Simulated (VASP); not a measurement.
Write the native input for VASP 6.6.1 that does the following.

| Item | Value |
| --- | --- |
| Task | single point |
| Functional | PBE |
| Potentials or basis | VASP PAW PBE potentials, release 64 (B, F) |
| Cutoff | 520 eV |
| k mesh | 6 × 6 × 4 |
| Occupations | gaussian, width 0.1 eV |
| Spin | no spin polarisation |
| Dipole correction | no |
| Further INCAR settings | ALGO = Normal; EDIFF = 1e-06; NBANDS = 20 |

The structure of B3F2 lies in POSCAR:

```
B3F2
1.0
    4.1045302032      0.0000000000      0.0000000000
   -2.0522651016      3.5546274266      0.0000000000
    0.0000000000      0.0000000000      3.2059357681
B F
3 2
Direct
    0.6666666667      0.3333333333      0.2596696783
    0.6666666667      0.3333333333      0.7403303217
    0.0000000000      0.0000000000      0.5000000000
    0.0000000000      0.0000000000      0.0000000000
    0.3333333333      0.6666666667      0.5000000000
```

The cell was generated, and may not be a known phase.

The input as run:

INCAR

```
SYSTEM = B3F2
ALGO = Normal ; EDIFF = 1E-6
ENCUT = 520 ; GGA = PE
ISIF = 2 ; ISMEAR = 0
LASPH = .TRUE. ; LCHARG = .FALSE.
LREAL = .FALSE. ; LWAVE = .FALSE.
NBANDS = 20 ; NELM = 80
PREC = Accurate ; SIGMA = 0.1
```

KPOINTS

```
k-points
0
G
  6 6 4
  0 0 0
```

Potentials or basis: VASP PAW PBE potentials, release 64 (B, F).

The run is started by

```console
$ cat potpaw_PBE.64/B/POTCAR potpaw_PBE.64/F/POTCAR > POTCAR
$ mpirun -np 1 vasp_std > vasp.out
```

It gave:

```
Pressure               : -0.1 GPa
Largest force          : 0.008 eV/Å
Band gap on the k mesh : zero (an odd number of electrons rules out a gap without spin polarisation)
```

Caveat: the k points lie up to 0.49 Å⁻¹ apart, too coarse for converged energies and pressures of a metal; an odd number of electrons without spin polarisation forces a metal; a magnetic or distorted state may lie lower.

It took 8.8 s on 1 thread of Intel Xeon 8481C, with other jobs on the host, peak memory 0.16 GiB.
